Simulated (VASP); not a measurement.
Runs of VASP 6.6.1 on Ta. The structure is that of space group P6_3/mmc (No. 194), or close to it. The cells are those of the table. This isn't the form of Ta at room conditions, which is bcc.

| task | cell | k mesh | cutoff (eV) | gap on the mesh (eV) | pressure (GPa) |
| --- | --- | --- | --- | --- | --- |
| relaxation of cell and atoms | relaxed from a = 3.062, b = 3.062, c = 4.969 Å, angles 90.0, 90.0, 120.0°, 2 atoms | 6 × 6 × 4 | 600 | none | 0.0 |
| single point | a = 3.062, b = 3.062, c = 4.969 Å, angles 90.0, 90.0, 120.0°, 2 atoms | 6 × 6 × 4 | 520 | none | (a) |
| single point | a = 2.888, b = 2.888, c = 5.119 Å, angles 90.0, 90.0, 120.0°, 2 atoms | 21 × 21 × 12 | 520 | none | 0.5 |
| single point | a = 2.887, b = 2.887, c = 5.111 Å, angles 90.0, 90.0, 120.0°, 2 atoms | 6 × 6 × 4 | 520 | none | 0.6 |

Alike in all rows: level r2SCAN; potentials or basis VASP PAW PBE potentials, release 64 (Ta_pv); no spin polarisation; smearing gaussian 0.1 eV.

Task: Estimate the missing entries.

Result: (a) -13.8.

Caveats: some runs use coarse meshes; the PAW data sets were made with another functional, which shifts forces and pressure a little; spin-orbit coupling is left out, which moves the levels of the heavy elements.

A k mesh can miss the band edges, and the runs leave out spin-orbit coupling on Ta.

A gap of «none» marks levels without a gap at the run's occupations.

Wall times with 2 atoms in the input: r2SCAN single point (3 runs), 25 s to 4.9 min each; r2SCAN cell relaxation, 3.8 min. They ran on one MPI rank of Intel Xeon 6975P-C (Granite Rapids). Launch command: `mpirun -np 1 vasp_std > vasp.out`. Each time covers all that its run computed. The hosts were shared with other jobs, which can slow a run.
